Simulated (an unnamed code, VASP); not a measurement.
## InGaAs2: VASP beside the unnamed code

Contents of INCAR:

```
PREC = Accurate
ENCUT = 500
EDIFF = 1E-6
ISMEAR = 0
SIGMA = 0.15
LREAL = F
LASPH = T
NELM = 120
ALGO = Normal
ISIF = 2
LWAVE = F
LCHARG = F
GGA = PS
NBANDS = 26
GGA_COMPAT = F
```

The input KPOINTS:

```
regular mesh
0
Gamma
  8 8 6
```

POSCAR

```
InGaAs2
1.0
    4.0277212093      0.3822351250     -0.0533884440
    0.3822351250      4.5546206328     -0.4565293166
   -0.0760609110     -0.6504035919      5.9084792868
In Ga As
1 1 2
Direct
    0.0053942915     -0.0659706593      0.5383919807
    0.5635745200      0.6845181989      0.0197111269
    0.4655762510     -0.0666189404      0.6943329017
   -0.0345450625      0.4480714008      0.2475639907
```

Input for the unnamed code:

```yaml
crystal:
  lattice:
    - [4.0277212093, 0.382235125, -0.053388444]
    - [0.382235125, 4.5546206328, -0.4565293166]
    - [-0.076060911, -0.6504035919, 5.9084792868]
  atoms:
    - { symbol: In, position: [0.0053942915, -0.0659706593, 0.5383919807] }
    - { symbol: Ga, position: [0.56357452, 0.6845181989, 0.0197111269] }
    - { symbol: As, position: [0.465576251, -0.0666189404, 0.6943329017] }
    - { symbol: As, position: [-0.0345450625, 0.4480714008, 0.2475639907] }
basis:
  ecutwfc: 420
kpoints:
  mp_grid: { grid: [8, 8, 6] }
hamiltonian:
  xc: pbesol
scf:
  occupations: { method: gaussian, width: 0.15 }
output:
  forces: true
  stress: true
  eigenvalues: true
```

Change from the starting cell: all atoms moved at random, sigma 0.4 Å a component, cell strained at random, sigma 0.06.

Alike in both runs: task single point; functional PBEsol; k mesh 8 × 8 × 6; occupations gaussian, width 0.15 eV; no spin polarisation.

```csv
,VASP,unnamed code
version,VASP 6.6.1,unnamed code
potentials or method,"VASP PAW PBE potentials, release 64 (In_d, Ga_d, As)","scalar-relativistic, plane waves, PAW"
plane-wave cutoff (eV),500,420
valence electrons in the cell,36,56
```

The unnamed code gave:

* gap on the k mesh at the Fermi level (eV): none
* pressure (GPa): 12.2
* traceless stress, the component that is largest in VASP (GPa): 19.27
* rms of the force components (eV/Å): 3.987

Question: What did VASP give for the same quantities?

Answer: gap on the k mesh at the Fermi level (eV): none; pressure (GPa): 12.2; traceless stress, the component that is largest in VASP (GPa): 19.23; rms of the force components (eV/Å): 3.984.

VASP's potentials were made for PBE, not for PBEsol. Atom by atom the forces differ by 0.012 eV/Å (rms over components). A gap of «none» marks a metal or a gap that the smearing closes. VASP's potentials hold 36 valence electrons a cell and the unnamed code's 56, so a difference there can come from the potentials and not from the codes.

Time and hardware:

- unnamed code: 38 s of wall time on 2 threads of an AMD EPYC 7R43 (Zen 3), started by `dft run input.yaml --threads 2 --pin off --max-ram 5120MiB --backend cpu --events-out ev --progress --plain --runs-dir out`.

Each time is that of a single run on a shared host, so it is rough. A run may also have computed things that aren't shown. The unnamed code was a development build.
